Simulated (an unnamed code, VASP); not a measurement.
# BN: VASP beside the unnamed code

```
CELL_PARAMETERS angstrom
2.50768 0.00000 0.00000
0.00000 3.98196 0.00000
0.00000 0.00000 24.70014
ATOMIC_POSITIONS crystal
B 0.50000 0.70328 0.30364
B 0.00000 0.40662 0.37728
B 0.50000 0.10996 0.45092
B 0.00000 0.81330 0.52456
B 0.50000 0.51664 0.59820
B 0.00000 0.21998 0.67184
N 0.00000 0.60450 0.32816
N 0.50000 0.30784 0.40180
N 0.00000 0.01118 0.47544
N 0.50000 0.71452 0.54908
N 0.00000 0.41786 0.62272
N 0.50000 0.12120 0.69636
```

Alike in both runs: task single point; functional LDA; k mesh 11 × 7 × 1; occupations gaussian, width 0.05 eV; no spin polarisation.

|  | VASP | unnamed code |
| --- | --- | --- |
| version | VASP 6.6.1 | unnamed code |
| potentials or method | VASP PAW LDA potentials, release 64 (B, N) | scalar-relativistic, plane waves, PAW |
| plane-wave cutoff (eV) | 520 | 420 |
| valence electrons in the cell | 48 | 48 |

```csv
,VASP,unnamed code,unnamed code less VASP
gap on the k mesh at the Fermi level (eV),none,none,-
rms of the force components (eV/Å),0.696,0.696,-0.0001
```

LDA's correlation is that of Perdew and Zunger in VASP and of Perdew and Wang (1992) in the unnamed code. A gap of «none» marks a metal or a gap that the smearing closes. The unnamed code's warnings: xc potential rough in thin density.

Cost of the runs:

|  | VASP | unnamed code |
| --- | --- | --- |
| wall time | not given | 34 s |
| run on | 1 core | 1 thread |
| processor | Intel Xeon Platinum 8259CL (Skylake/Cascade Lake) | Arm Neoverse V2 |
| launch command | `mpirun -np 1 vasp_std > vasp.out` | `dft run input.yaml --threads 1 --pin off --max-ram 2560MiB --backend cpu --events-out ev --progress --plain --runs-dir out` |

Each run was timed once on a host shared with other jobs, which can slow it. A run may also have computed things that aren't shown. The unnamed code was a development build. These times show the scale of the cost.
